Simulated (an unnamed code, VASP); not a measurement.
## Two plane-wave programs on Mg2Se

File INCAR:

```
SYSTEM = Mg2Se
PREC = Accurate ; ENCUT = 520
EDIFF = 1E-6 ; ISMEAR = 0
SIGMA = 0.1 ; LREAL = .FALSE.
LASPH = .TRUE. ; NELM = 60
ALGO = Normal ; ISIF = 2
LWAVE = .FALSE. ; LCHARG = .TRUE.
GGA = PE ; LELF = .TRUE.
LVHAR = .TRUE. ; NBANDS = 19
```

KPOINTS

```
Automatic mesh
0
G
  4 4 4
  0 0 0
```

File POSCAR:

```
Mg2Se
1.0
    4.5488935119      0.0000000000      0.0000000000
    0.0000000000      4.5488935119      0.0000000000
    0.0000000000      0.0000000000      6.5486559638
Mg Se
4 2
Direct
    0.0000000000      0.5000000000      0.2030000000
    0.0000000000      0.5000000000      0.7030000000
    0.5000000000      0.0000000000      0.2970000000
    0.5000000000      0.0000000000      0.7970000000
    0.0000000000      0.0000000000      0.0000000000
    0.5000000000      0.5000000000      0.5000000000
```

Input for the unnamed code:

```yaml
crystal:
  lattice:
    - [4.5488935119, 0.0, 0.0]
    - [0.0, 4.5488935119, 0.0]
    - [0.0, 0.0, 6.5486559638]
  atoms:
    - { symbol: Mg, position: [0.0, 0.5, 0.203] }
    - { symbol: Mg, position: [0.0, 0.5, 0.703] }
    - { symbol: Mg, position: [0.5, 0.0, 0.297] }
    - { symbol: Mg, position: [0.5, 0.0, 0.797] }
    - { symbol: Se, position: [0.0, 0.0, 0.0] }
    - { symbol: Se, position: [0.5, 0.5, 0.5] }
basis:
  ecutwfc: 420
kpoints:
  mp_grid: { grid: [4, 4, 4] }
hamiltonian:
  xc: pbe
scf:
  occupations: { method: gaussian, width: 0.1 }
  lower_state_search: "off"
output:
  forces: true
  stress: true
  eigenvalues: true
```

Alike in both runs: task single point; functional PBE; k mesh 4 × 4 × 4; occupations gaussian, width 0.1 eV; no spin polarisation.

|  | VASP | unnamed code |
| --- | --- | --- |
| version | VASP 6.6.1 | unnamed code |
| potentials or method | VASP PAW PBE potentials, release 64 (Mg, Se) | scalar-relativistic, plane waves, PAW |
| plane-wave cutoff (eV) | 520 | 420 |
| valence electrons in the cell | 20 | 72 |

The unnamed code gave:

```
gap on the k mesh at the Fermi level (eV)                     : none
pressure (GPa)                                                : 6.0
traceless stress, the component that is largest in VASP (GPa) : 0.32
rms of the force components (eV/Å)                            : 0.124
```

Q: What did VASP give for the same quantities?

A: gap on the k mesh at the Fermi level (eV): none; pressure (GPa): 5.9; traceless stress, the component that is largest in VASP (GPa): 0.32; rms of the force components (eV/Å): 0.126.

Atom by atom the forces differ by 0.001 eV/Å (rms over components). A gap of «none» marks a metal or a gap that the smearing closes. VASP's potentials hold 20 valence electrons a cell and the unnamed code's 72, so a difference there can come from the potentials and not from the codes.

Cost of the runs:

|  | unnamed code | VASP |
| --- | --- | --- |
| wall time | 6.9 s | not given |
| run on | 1 thread | 1 core |
| processor | Arm Neoverse V1 | Intel Xeon Platinum 8488C (Sapphire Rapids) |
| launch command | `dft run input.yaml --threads 1 --pin off --max-ram 2560MiB --backend cpu --events-out ev --progress --plain --runs-dir out` | `mpirun -np 1 vasp_std > vasp.out` |

Each time is that of a single run on a host shared with other jobs, which can slow it. A time includes anything else that the run computed. The unnamed code was a development build.
